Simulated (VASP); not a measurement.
# MgS (R-3m) in VASP: further runs

Runs on MgS. Level: LDA. Tasks: single point, relaxation of the atoms.

All numbers are computed with VASP 6.6.1; they aren't measurements. Logs are shortened: lines on timing, memory, paths and dates and some standing lists are left out, and cuts for length are marked.

## 1. The cell of the first run

Symmetry: R-3m, No. 166, trigonal system. Conventional cell: a = 3.636 Å, b = 3.636 Å, c = 8.797 Å, α = 90.00°, β = 90.00°, γ = 120.00°. Within 3.4 Å of Mg (site symmetry -3m) lie 6 S at 2.56 Å. Within 3.4 Å of S (site symmetry -3m) lie 6 Mg at 2.56 Å.

## 2. Single point, LDA

Input file INCAR:

```
SYSTEM = MgS
ALGO = Normal ; EDIFF = 1E-6
ENCUT = 600 ; GGA_COMPAT = .False.
ISIF = 2 ; ISMEAR = 0
LASPH = .True. ; LCHARG = .True.
LELF = .True. ; LREAL = .False.
LVHAR = .True. ; LWAVE = .False.
NBANDS = 11 ; NELM = 120
PREC = Accurate ; SIGMA = 0.01
```

Input file KPOINTS:

```
k-points
0
Gamma
  6 6 6
  0 0 0
```

Input file POSCAR:

```
MgS
1.0
   -0.0209550714      2.5500143482      2.5500143482
    2.5500143482     -0.0209550714      2.5500143482
    2.5500143482      2.5500143482     -0.0209550714
Mg S
1 1
Direct
    0.0000000000      0.0000000000      0.0000000000
    0.5000000000      0.5000000000      0.5000000000
```

Potentials or basis: VASP PAW LDA potentials, release 64 (Mg, S).

Launch:

```
cat potpaw_LDA.64/Mg/POTCAR potpaw_LDA.64/S/POTCAR > POTCAR
mpirun -np 1 vasp_std > vasp.out
```

OUTCAR:

```text
SYSTEM = MgS
   EDIFF = 1E-6
   ENCUT = 600
   ISIF = 2
   ISMEAR = 0
   LASPH = .True.
   LREAL = .False.
   NELM = 120
   PREC = Accurate

 ion  position               nearest neighbor table
   1  0.000  0.000  0.000-   2 2.56   2 2.56   2 2.56   2 2.56   2 2.56   2 2.56
   2  0.500  0.500  0.500-   1 2.56   1 2.56   1 2.56   1 2.56   1 2.56   1 2.56

  LATTYP: Found a trigonal (rhomboedric) cell.
 ALAT       =     3.6063257572
 COS(alpha) =     0.4917657669

  Lattice vectors:

 A1 = (  -0.0209550714,   2.5500143482,   2.5500143482)
 A2 = (   2.5500143482,  -0.0209550714,   2.5500143482)
 A3 = (   2.5500143482,   2.5500143482,  -0.0209550714)

Analysis of symmetry for initial positions (statically):
=====================================================================
 Subroutine PRICEL returns:
 Original cell was already a primitive cell.

 Routine SETGRP: Setting up the symmetry group for a
 trigonal (rhombohedral) supercell.

 Subroutine GETGRP returns: Found 12 space group operations
 (whereof 12 operations were pure point group operations)
 out of a pool of 12 trial point group operations.

The static configuration has the point symmetry D_3d.

Analysis of symmetry for dynamics (positions and initial velocities):
=====================================================================
 Subroutine PRICEL returns:
 Original cell was already a primitive cell.

 Routine SETGRP: Setting up the symmetry group for a
 trigonal (rhombohedral) supercell.

 Subroutine GETGRP returns: Found 12 space group operations
 (whereof 12 operations were pure point group operations)
 out of a pool of 12 trial point group operations.

The dynamic configuration has the point symmetry D_3d.

 Subroutine INISYM returns: Found 12 space group operations
 (whereof 12 operations are pure point group operations),
 and found     1 'primitive' translations

----------------------------------------------------------------------------------------

                                     Primitive cell

  volume of cell :      33.5721

  direct lattice vectors                    reciprocal lattice vectors
    -0.020955071  2.550014348  2.550014348    -0.193676795  0.195281546  0.195281546
     2.550014348 -0.020955071  2.550014348     0.195281546 -0.193676795  0.195281546
     2.550014348  2.550014348 -0.020955071     0.195281546  0.195281546 -0.193676795

  length of vectors
     3.606325757  3.606325757  3.606325757     0.337313601  0.337313601  0.337313601

  position of ions in fractional coordinates (direct lattice)
     0.000000000  0.000000000  0.000000000
     0.500000000  0.500000000  0.500000000

  ion indices of the primitive-cell ions
   primitive index   ion index
                 1           1
                 2           2

----------------------------------------------------------------------------------------

 KPOINTS: k-points

Automatic generation of k-mesh.
 Grid dimensions read from file:
 generate k-points for:    6    6    6

 Generating k-lattice:

  Cartesian coordinates                     Fractional coordinates (reciprocal lattice)
    -0.032279466  0.032546924  0.032546924     0.166666667  0.000000000  0.000000000
     0.032546924 -0.032279466  0.032546924     0.000000000  0.166666667  0.000000000
     0.032546924  0.032546924 -0.032279466     0.000000000  0.000000000  0.166666667

  Length of vectors
     0.056218933  0.056218933  0.056218933

  Shift w.r.t. Gamma in fractional coordinates (k-lattice)
     0.000000000  0.000000000  0.000000000

 Subroutine IBZKPT returns following result:
 ===========================================

 Found     32 irreducible k-points:

 Following reciprocal coordinates:
            Coordinates               Weight
  0.000000  0.000000  0.000000      1.000000
  0.166667 -0.000000 -0.000000      6.000000
  0.333333 -0.000000 -0.000000      6.000000
  0.500000 -0.000000 -0.000000      3.000000
  0.166667  0.166667 -0.000000      6.000000
  0.333333  0.166667 -0.000000     12.000000
[... 16 lines left out ...]
  0.500000  0.500000  0.166667      6.000000
 -0.333333  0.500000  0.166667     12.000000
 [... further k-points ...]
   k-points           NKPTS =     32   k-points in BZ     NKDIM =     32   number of bands    NBANDS=     11
   number of dos      NEDOS =    301   number of ions     NIONS =      2
   total plane-waves  NPLWV =  27000
   dimension x,y,z NGX =    30 NGY =   30 NGZ =   30
   dimension x,y,z NGXF=    60 NGYF=   60 NGZF=   60
   ions per type =               1   1
   NGX,Y,Z   is equivalent  to a cutoff of  13.83, 13.83, 13.83 a.u.
   NGXF,Y,Z  is equivalent  to a cutoff of  27.66, 27.66, 27.66 a.u.
 SYSTEM =  MgS
   PREC   = accura    normal or accurate (medium, high low for compatibility)
   ISTART =      0    job   : 0-new  1-cont  2-samecut
   ICHARG =      2    charge: 1-file 2-atom 10-const
   ISPIN  =      1    spin polarized calculation?
   LNONCOLLINEAR =      F non collinear calculations
   LSORBIT =      F    spin-orbit coupling
   LASPH  =      T    aspherical Exc in radial PAW
   ENCUT  =  600.0 eV  44.10 Ry    6.64 a.u.   7.20  7.20  7.20*2*pi/ulx,y,z
   NELM   =    120;   NELMIN=  2; NELMDL= -5     # of ELM steps
   EDIFF  = 0.1E-05   stopping-criterion for ELM
   LREAL  =      F    real-space projection
   EDIFFG = 0.1E-04   stopping-criterion for IOM
   NSW    =      0    number of steps for IOM
   IBRION =     -1    ionic relax: 0-MD 1-quasi-New 2-CG
   NFREE  =      0    steps in history (QN), initial steepest desc. (CG)
   ISIF   =      2    stress and relaxation
   ISYM   =      2    0-nonsym 1-usesym 2-fastsym
   POTIM  = 0.5000    time-step for ionic-motion
   TEBEG  =    0.0;   TEEND  =   0.0 temperature during run
   PSTRESS=    0.0 pullay stress
   NELECT =       8.0000    total number of electrons
   NUPDOWN=      -1.0000    fix difference up-down
   EMIN   =  10.00;   EMAX   =-10.00  energy-range for DOS
   EFERMI =   0.00;   METHOD = LEGACY
   ISMEAR =     0;   SIGMA  =   0.01  broadening in eV -4-tet -1-fermi 0-gaus
   EFERMI_NEDOS =   21; number of points for ismear=-14 and -15
   IALGO  =     38    algorithm
   IMIX   =      4    mixing-type and parameters
     AMIX     =   0.40;   BMIX     =  1.00
     AMIX_MAG =   1.60;   BMIX_MAG =  1.00
  volume/ion in A,a.u.               =      16.79       113.28
  Fermi-wavevector in a.u.,A,eV,Ry     =   1.014952  1.917981 14.015729  1.030127
  Thomas-Fermi vector in A             =   2.148209
   LORBIT       =      0    0 simple, 1 ext, 2 COOP (PROOUT), +10 PAW based schemes
   GGA     = CA    functional components
   LHFCALC =     F    Hartree Fock is set to
   AEXX    =    0.0000 exact exchange contribution
   IVDW    =     0    specifies the selected vdW correction
   LEPSILON=     F    determine dielectric tensor
   LRPA    =     F    only Hartree local field effects (RPA)
 non-spin polarized calculation
 Gauss-broadening in eV      SIGMA  =   0.01
  energy-cutoff  :      600.00
  volume of cell :       33.57
 maximum number of plane-waves:      1134
 NGX is ok and might be reduce to    30

 number of electron       8.0000001 magnetization

 Free energy of the ion-electron system (eV)
  ---------------------------------------------------
  ext. energy  EPLUGINS =         0.00000000
  ---------------------------------------------------
  free energy    TOTEN  =        -9.58823457 eV

  energy without entropy =       -9.58823457  energy(sigma->0) =       -9.58823457

 E-fermi :   4.2256     XC(G=0): -10.1858

 val. band max:        4.1037864237   @ k =   0.0000   0.0000   0.0000
 cond. band min:       6.6795228915   @ k =   0.5000   0.5000  -0.0000
 fundamental gap:      2.5757364679
 Fermi energy:         4.2255634772

 k-point     1 :       0.0000    0.0000    0.0000
  band No.  band energies     occupation
      1      -8.8978      2.00000
      2       3.9875      2.00000
      3       3.9875      2.00000
      4       4.1038      2.00000
      5       7.9000      0.00000
      6      11.7549      0.00000
      7      11.7549      0.00000
      8      11.9747      0.00000
      9      14.3397      0.00000
     10      14.3397      0.00000
     11      16.4816      0.00000

 k-point     2 :       0.1667   -0.0000   -0.0000
  band No.  band energies     occupation
      1      -8.6110      2.00000
      2       2.2768      2.00000
      3       3.8069      2.00000
      4       3.8995      2.00000
      5       8.9593      0.00000
      6      11.5954      0.00000
      7      12.0754      0.00000
      8      12.2228      0.00000
      9      13.5775      0.00000
     10      13.6902      0.00000
     11      16.5400      0.00000

 k-point     3 :       0.3333   -0.0000   -0.0000
  band No.  band energies     occupation
      1      -7.9082      2.00000
      2      -0.0831      2.00000
      3       3.4975      2.00000
      4       3.5712      2.00000
      5       8.7590      0.00000
      6      11.2373      0.00000
      7      11.3428      0.00000
      8      13.5915      0.00000
      9      15.4376      0.00000
     10      15.5738      0.00000
     11      15.6949      0.00000

 k-point     4 :       0.5000   -0.0000   -0.0000
  band No.  band energies     occupation
      1      -7.4473      2.00000
      2      -1.1571      2.00000
      3       3.3623      2.00000
      4       3.4276      2.00000
      5       8.4986      0.00000
      6      10.7976      0.00000
      7      10.9113      0.00000
      8      14.3935      0.00000
      9      16.2244      0.00000
     10      18.4536      0.00000
     11      18.6737      0.00000

 k-point     5 :       0.1667    0.1667   -0.0000
  band No.  band energies     occupation
      1      -8.5150      2.00000
      2       2.4152      2.00000
      3       3.3974      2.00000
      4       3.4892      2.00000
      5       9.5156      0.00000
      6      10.3251      0.00000
      7      11.8897      0.00000
      8      13.0008      0.00000
      9      13.1161      0.00000
     10      14.8166      0.00000
     11      18.2427      0.00000
[... 211 lines left out ...]
 k-point    21 :      -0.3333    0.3333    0.1667
  band No.  band energies     occupation
      1      -7.0973      2.00000
      2      -0.1974      2.00000
      3       1.0882      2.00000
      4       2.3041      2.00000
      5       9.3166      0.00000
      6      10.6907      0.00000
      7      12.7016      0.00000
      8      13.0314      0.00000
      9      16.4047      0.00000
     10      18.0529      0.00000
     11      19.8428      0.00000

 k-point    22 :      -0.1667    0.3333    0.1667
  band No.  band energies     occupation
      1      -7.4220      2.00000
      2       0.0906      2.00000
      3       1.6282      2.00000
      4       2.6939      2.00000
      5       9.3017      0.00000
      6      10.5335      0.00000
      7      11.4033      0.00000
      8      13.9834      0.00000
      9      15.6749      0.00000
     10      18.8684      0.00000
     11      19.5032      0.00000

 k-point    23 :       0.5000    0.5000    0.1667
  band No.  band energies     occupation
      1      -7.1328      2.00000
      2      -0.1707      2.00000
      3       1.5452      2.00000
      4       2.3912      2.00000
      5       7.5452      0.00000
      6       9.5333      0.00000
      7      14.1007      0.00000
      8      14.2667      0.00000
      9      17.1815      0.00000
     10      19.0064      0.00000
     11      20.3029      0.00000

 k-point    24 :      -0.3333    0.5000    0.1667
  band No.  band energies     occupation
      1      -6.9770      2.00000
      2      -0.0193      2.00000
      3       1.2237      2.00000
      4       1.6317      2.00000
      5       8.3981      0.00000
      6      10.0907      0.00000
      7      13.2054      0.00000
      8      13.9144      0.00000
      9      18.0297      0.00000
     10      19.2680      0.00000
     11      19.7064      0.00000

 [... further k-points ...]

------------------------ aborting loop because EDIFF is reached ----------------------------------------

  FORCE on cell =-STRESS in cart. coord.  units (eV):
  Direction    XX          YY          ZZ          XY          YZ          ZX
  --------------------------------------------------------------------------------------
  -------------------------------------------------------------------------------------
  Total       -0.0275722     -0.0275722     -0.0275722      0.0972007      0.0972007      0.0972007
  in kB       -1.3158417     -1.3158417     -1.3158417      4.6387579      4.6387579      4.6387579
  external PRESSURE =      -1.3158417 kB  Pullay stress =       0.0000000 kB

 VOLUME and BASIS-vectors are now :
 -----------------------------------------------------------------------------
  energy-cutoff  :      600.00
  volume of cell :       33.57
      direct lattice vectors                 reciprocal lattice vectors
    -0.020955071  2.550014348  2.550014348    -0.193676795  0.195281546  0.195281546
     2.550014348 -0.020955071  2.550014348     0.195281546 -0.193676795  0.195281546
     2.550014348  2.550014348 -0.020955071     0.195281546  0.195281546 -0.193676795

 POSITION                                       TOTAL-FORCE (eV/Angst)
 -----------------------------------------------------------------------------------
      0.00000      0.00000      0.00000        -0.000000      0.000000      0.000000
      2.53954      2.53954      2.53954         0.000000     -0.000000     -0.000000
 -----------------------------------------------------------------------------------
    total drift:                               -0.000000     -0.000000      0.000000

  FREE ENERGIE OF THE ION-ELECTRON SYSTEM (eV)
  ---------------------------------------------------
  free  energy   TOTEN  =        -9.5882345678 eV

  energy  without entropy=       -9.5882345678  energy(sigma->0) =       -9.58823457
```

It took 10 s on 1 thread of Intel Xeon (Emerald Rapids), shared host; peak memory 0.15 GiB.

Results:

| Item | Value |
| --- | --- |
| Free energy | -9.5882 eV |
| Pressure | -0.1 GPa |
| Band gap on the k mesh | 2.58 eV (least direct gap 3.80 eV) |

Levels at points of the mesh, in eV from the valence-band top:
```tsv
k point	band 1	band 2	band 3	band 4	band 5	band 6	band 7	band 8
(0.00, 0.00, 0.00)	-13.00	-0.12	-0.12	0.00	3.80	7.65	7.65	7.87
(0.50, 0.00, 0.00)	-11.55	-5.26	-0.74	-0.68	4.39	6.69	6.81	10.29
(0.50, 0.50, 0.00)	-11.12	-4.59	-1.95	-1.84	2.58	4.02	12.18	12.81
(0.50, 0.50, 0.50)	-11.50	-5.21	-0.79	-0.79	4.28	6.62	6.62	10.24
```

A k mesh can miss the band edges.

## 3. Relaxation of the atoms, LDA (strained cell)

Input file INCAR:

```
ALGO = Normal
EDIFF = 1E-7
EDIFFG = -0.002
ENCUT = 520
GGA = CA
GGA_COMPAT = F
IBRION = 2
ISIF = 2
ISMEAR = 0
LASPH = T
LCHARG = F
LREAL = F
LWAVE = F
NELM = 120
NELMIN = 4
NSW = 60
PREC = Accurate
SIGMA = 0.02
```

Input file KPOINTS:

```
k-points
0
Gamma
  6 6 6
```

Input file POSCAR:

```
MgS
1.0
   -0.0207984953      2.5499360602      2.5499360602
    2.5499360602     -0.0207984953      2.5499360602
    2.5499360602      2.5499360602     -0.0207984953
Mg S
1 1
Direct
    0.0000000000      0.0000000000      0.0000000000
    0.5000000000      0.5000000000      0.5000000000
```

Potentials or basis: VASP PAW LDA potentials, release 64 (Mg, S).

Launch:

```
cat potpaw_LDA.64/Mg/POTCAR potpaw_LDA.64/S/POTCAR > POTCAR
mpirun -np 1 vasp_std > vasp.out
```

It took 7.7 s on 1 thread of Intel Xeon 8481C, shared host; peak memory 0.14 GiB.

The run converged. Its results:

```
Free energy             : -9.5879 eV
Pressure after relaxing : -0.1 GPa
Band gap on the k mesh  : 2.58 eV (least direct gap 3.80 eV)
```

Stress tensor (GPa, compression positive):
```
-0.14  0.46  0.46
 0.46 -0.14  0.46
 0.46  0.46 -0.14
```

Final structure:
```xyz
2
Lattice="-0.0208 2.5499 2.5499 2.5499 -0.0208 2.5499 2.5499 2.5499 -0.0208" Properties=species:S:1:pos:R:3 pbc="T T T"
Mg    0.0000    0.0000    0.0000
S     2.5395    2.5395    2.5395
```

Levels at points of the mesh, in eV from the valence-band top:
```csv
k point,band 1,band 2,band 3,band 4,band 5,band 6,band 7,band 8
"(0.00, 0.00, 0.00)",-13.00,-0.12,-0.12,0.00,3.80,7.65,7.65,7.87
"(0.50, 0.00, 0.00)",-11.55,-5.26,-0.74,-0.68,4.40,6.69,6.81,10.29
"(0.50, 0.50, 0.00)",-11.12,-4.59,-1.95,-1.84,2.58,4.02,12.18,12.81
"(0.50, 0.50, 0.50)",-11.50,-5.21,-0.79,-0.79,4.28,6.62,6.62,10.24
```

Caveat: the cell differs from its parent crystal (strained cell). A k mesh can miss the band edges.
